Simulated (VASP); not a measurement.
# GaCo (Pm-3m) in VASP: a series of runs, part 2 of 2

VASP 6.6.1.

## Step 3: Single point, LDA, collinear spin, ferromagnetic start

INCAR

```
SYSTEM = GaCo
  PREC = Accurate
  ENCUT = 600
  EDIFF = 1E-6
  ISMEAR = -1
  SIGMA = 0.1
  LREAL = .False.
  LASPH = .True.
  NELM = 200
  ALGO = Normal
  ISIF = 2
  LWAVE = .False.
  LCHARG = .False.
  ISPIN = 2
  MAGMOM = 0 2.5
  LORBIT = 11
  LMAXMIX = 4
  GGA = CA
  NBANDS = 22
  GGA_COMPAT = .False.
```

KPOINTS

```
regular mesh
0
Gamma
  6 6 6
  0 0 0
```

POSCAR

```
GaCo
1.0
    2.8780000000      0.0000000000      0.0000000000
    0.0000000000      2.8780000000      0.0000000000
    0.0000000000      0.0000000000      2.8780000000
Ga Co
1 1
Direct
    0.5000000000      0.5000000000      0.5000000000
    0.0000000000      0.0000000000      0.0000000000
```

Potentials or basis: VASP PAW LDA potentials, release 64 (Ga_d, Co).

Launch:

```sh
cat potpaw_LDA.64/Ga_d/POTCAR potpaw_LDA.64/Co/POTCAR > POTCAR
mpirun -np 1 vasp_std > vasp.out
```

OUTCAR:

```text
SYSTEM = GaCo
   PREC = Accurate
   ENCUT = 600
   EDIFF = 1E-6
   ISMEAR = -1
   LREAL = .False.
   LASPH = .True.
   NELM = 200
   ISIF = 2
   ISPIN = 2
   LORBIT = 11
   GGA = CA

 ion  position               nearest neighbor table
   1  0.500  0.500  0.500-   2 2.49   2 2.49   2 2.49   2 2.49   2 2.49   2 2.49   2 2.49   2 2.49

   2  0.000  0.000  0.000-   1 2.49   1 2.49   1 2.49   1 2.49   1 2.49   1 2.49   1 2.49   1 2.49

  LATTYP: Found a simple cubic cell.
 ALAT       =     2.8780000000

  Lattice vectors:

 A1 = (   2.8780000000,   0.0000000000,   0.0000000000)
 A2 = (   0.0000000000,   2.8780000000,   0.0000000000)
 A3 = (   0.0000000000,   0.0000000000,   2.8780000000)

Analysis of symmetry for initial positions (statically):
=====================================================================
 Subroutine PRICEL returns:
 Original cell was already a primitive cell.

 Routine SETGRP: Setting up the symmetry group for a
 simple cubic supercell.
[... 692 lines left out ...]
      3      -5.3787      1.00000
      4      -5.3787      1.00000
      5      -5.3787      1.00000
      6      -2.5456      1.00000
[... 489 lines left out ...]
     21      44.5902      0.00000
     22      45.7543      0.00000

------------------------ aborting loop because EDIFF is reached ----------------------------------------

  FORCE on cell =-STRESS in cart. coord.  units (eV):
  Direction    XX          YY          ZZ          XY          YZ          ZX
  --------------------------------------------------------------------------------------
  -------------------------------------------------------------------------------------
  Total       -1.9159994     -1.9159994     -1.9159994     -0.0000000      0.0000000     -0.0000000
  in kB     -128.7756010   -128.7756010   -128.7756010     -0.0000000      0.0000000     -0.0000000
  external PRESSURE =    -128.7756010 kB  Pullay stress =       0.0000000 kB

 VOLUME and BASIS-vectors are now :
 -----------------------------------------------------------------------------
  energy-cutoff  :      600.00
  volume of cell :       23.84
      direct lattice vectors                 reciprocal lattice vectors
     2.878000000  0.000000000  0.000000000     0.347463516  0.000000000  0.000000000
     0.000000000  2.878000000  0.000000000     0.000000000  0.347463516  0.000000000
     0.000000000  0.000000000  2.878000000     0.000000000  0.000000000  0.347463516

 POSITION                                       TOTAL-FORCE (eV/Angst)
 -----------------------------------------------------------------------------------
      1.43900      1.43900      1.43900         0.000000      0.000000      0.000000
      0.00000      0.00000      0.00000         0.000000      0.000000      0.000000
 -----------------------------------------------------------------------------------
    total drift:                                0.000000      0.000000     -0.000000

  FREE ENERGIE OF THE ION-ELECTRON SYSTEM (eV)
  ---------------------------------------------------
  free  energy   TOTEN  =       -12.4890243075 eV

  energy  without entropy=      -12.4501103881  energy(sigma->0) =      -12.46956735

 total charge

# of ion       s       p       d       tot
------------------------------------------
    1        0.858   0.892  10.051  11.800
    2        0.388   0.450   7.526   8.364
--------------------------------------------------
tot          1.246   1.342  17.577  20.164

 magnetization (x)

# of ion       s       p       d       tot
------------------------------------------
    1       -0.000  -0.000  -0.000  -0.000
    2        0.000  -0.000   0.002   0.001
--------------------------------------------------
tot         -0.000  -0.000   0.001   0.001
```

OSZICAR:

```text
N       E                     dE             d eps       ncg     rms          rms(c)
DAV:   1     0.118101756095E+03    0.11810E+03   -0.10228E+04  2014   0.190E+03
DAV:   2    -0.303568835861E+01   -0.12114E+03   -0.11374E+03  1814   0.329E+02
DAV:   3    -0.129459670966E+02   -0.99103E+01   -0.97081E+01  2000   0.814E+01
DAV:   4    -0.131160239674E+02   -0.17006E+00   -0.16992E+00  2070   0.106E+01
DAV:   5    -0.131227035315E+02   -0.66796E-02   -0.66790E-02  2520   0.190E+00    0.113E+01
DAV:   6    -0.145621144313E+02   -0.14394E+01   -0.16766E+01  2066   0.454E+01    0.127E+01
DAV:   7    -0.124970841948E+02    0.20650E+01   -0.67424E+00  2060   0.333E+01    0.267E+00
DAV:   8    -0.124954070917E+02    0.16771E-02   -0.14982E-01  2478   0.354E+00    0.101E+00
DAV:   9    -0.124901481352E+02    0.52590E-02   -0.14655E-02  2518   0.955E-01    0.614E-01
DAV:  10    -0.124890264843E+02    0.11217E-02   -0.17266E-03  2658   0.398E-01    0.142E-01
DAV:  11    -0.124890191089E+02    0.73754E-05   -0.14416E-04  2732   0.123E-01    0.606E-02
DAV:  12    -0.124890187615E+02    0.34747E-06   -0.33320E-05  2556   0.475E-02    0.329E-02
DAV:  13    -0.124890239537E+02   -0.51922E-05   -0.59338E-06  2236   0.274E-02    0.677E-03
DAV:  14    -0.124890243075E+02   -0.35385E-06   -0.39594E-07  1216   0.535E-03
   1 F= -.12489024E+02 E0= -.12469567E+02  d E =-.389139E-01  mag=     0.0011
```

Run time: 16 s. Hardware: 1 thread of Intel Xeon 8481C, shared host; peak memory 0.15 GiB.

Results:

| Property | Result |
| --- | --- |
| Free energy | -12.4890 eV |
| Pressure | -12.9 GPa |
| Band gap on the k mesh | zero (filled and empty bands overlap) |
| Net moment | 0.00 μB per cell |
| Valence electrons inside the program's atomic spheres | Ga 11.80; Co 8.36 |

Caveat: the k points lie up to 0.36 Å⁻¹ apart, too coarse for converged energies and pressures of a metal; the moments typed at the start vanished in this run.

## Step 4: Single point, LDA, collinear spin, ferromagnetic start

INCAR

```
  PREC = Accurate
  ENCUT = 600
  EDIFF = 1E-6
  ISMEAR = -1
  SIGMA = 0.1
  LREAL = False
  LASPH = True
  NELM = 200
  ALGO = Normal
  ISIF = 2
  LWAVE = False
  LCHARG = False
  ISPIN = 2
  MAGMOM = 0 2.5
  LORBIT = 11
  LMAXMIX = 4
  GGA = CA
  NBANDS = 22
  GGA_COMPAT = False
```

KPOINTS

```
regular mesh
0
Gamma
  8 8 8
```

POSCAR is that of step 3.

Launch:

```sh
cat potpaw_LDA.64/Ga_d/POTCAR potpaw_LDA.64/Co/POTCAR > POTCAR
mpirun -np 1 vasp_std > vasp.out
```

Wall time 14 s (1 thread of Intel Xeon 8481C, shared host); peak memory 0.16 GiB.

It converged, with:

- Free energy: -12.4842 eV
- Pressure: -12.7 GPa
- Band gap on the k mesh: zero (filled and empty bands overlap)
- Net moment: 0.00 μB per cell
- Valence electrons inside the program's atomic spheres: Ga 11.80; Co 8.37

Levels at points of the mesh, in eV from the Fermi level:
Spin up:
| k point | band 7 | band 8 | band 9 | band 10 | band 11 | band 12 | band 13 | band 14 | band 15 | band 16 |
| --- | --- | --- | --- | --- | --- | --- | --- | --- | --- | --- |
| (0.00, 0.00, 0.00) | -2.53 | -2.53 | -0.69 | -0.69 | -0.69 | 5.18 | 5.18 | 5.18 | 11.21 | 11.21 |
| (0.50, 0.00, 0.00) | -6.81 | -2.31 | -1.71 | -1.71 | -0.68 | 0.11 | 10.59 | 10.59 | 11.78 | 12.67 |
| (0.50, 0.50, 0.00) | -3.06 | -3.06 | -2.44 | -1.18 | -1.18 | -0.24 | 2.27 | 3.20 | 11.42 | 15.23 |
| (0.50, 0.50, 0.50) | -4.05 | -4.05 | -0.20 | -0.20 | 0.52 | 3.94 | 3.94 | 3.94 | 4.84 | 4.84 |
Spin down:
```
           k point  band 9  band 10  band 11  band 12  band 13  band 14
(0.00, 0.00, 0.00)   -0.69    -0.69    -0.69     5.18     5.18     5.18
(0.50, 0.00, 0.00)   -1.71    -1.71    -0.68     0.11    10.59    10.59
(0.50, 0.50, 0.00)   -2.44    -1.18    -1.18    -0.24     2.27     3.20
(0.50, 0.50, 0.50)   -0.20    -0.20     0.52     3.94     3.94     3.94
```

Caveat: the cell stands under tension; the moments typed at the start vanished in this run.
